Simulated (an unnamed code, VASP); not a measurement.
**Zr3W4Se in VASP and in the unnamed code**

```
Zr W Se
1.0
     3.24739    0.00000    0.00000
     0.00000    3.24739    0.00000
     0.00000    0.00000   14.07880
Zr W Se
3 4 1
Direct
  0.00000 0.00000 0.50000
  0.50000 0.50000 0.86525
  0.50000 0.50000 0.13475
  0.00000 0.00000 0.26902
  0.50000 0.50000 0.37093
  0.50000 0.50000 0.62907
  0.00000 0.00000 0.73098
  0.00000 0.00000 0.00000
```

Alike in both runs: functional PBE; k mesh 5 × 5 × 2; occupations gaussian, width 0.2 eV; no spin polarisation.

The unnamed code relaxed the structure, and its values are those at the end. VASP's run is a single point on that final structure, the one shown.

|  | VASP | unnamed code |
| --- | --- | --- |
| version | VASP 6.6.1 | unnamed code |
| potentials or method | VASP PAW PBE potentials, release 64 (Zr_sv, W_sv, Se) | scalar-relativistic, plane waves, PAW |
| plane-wave cutoff (eV) | 520 | 420 |
| valence electrons in the cell | 98 | 108 |

The unnamed code gave:

* gap on the k mesh at the Fermi level (eV): none
* pressure (GPa): -0.2
* rms of the force components (eV/Å): 0.018

Q: Which values does VASP return?

A: gap on the k mesh at the Fermi level (eV): none; pressure (GPa): 0.0; rms of the force components (eV/Å): 0.013.

A gap of «none» marks a metal or a gap that the smearing closes. VASP's potentials hold 98 valence electrons a cell and the unnamed code's 108, so a difference there can come from the potentials and not from the codes.

The k mesh is coarse, so the values compare programs but aren't converged. Spin-orbit coupling is off throughout.

Run times:

|  | VASP | unnamed code |
| --- | --- | --- |
| wall time | not given | 31 s |
| run on | 1 core | 1 thread |
| processor | Intel Xeon 6975P-C (Granite Rapids) | Intel Xeon 6975P-C (Granite Rapids) |
| launch command | `mpirun -np 1 vasp_std > vasp.out` | `dft run input.yaml --threads 1 --pin off --max-ram 2560MiB --backend cpu --events-out ev --progress --plain --runs-dir out` |

Each time is that of a single run on a host shared with other jobs, which can slow it. The unnamed code's time covers its whole relaxation, of 5 steps. The unnamed code was a development build.
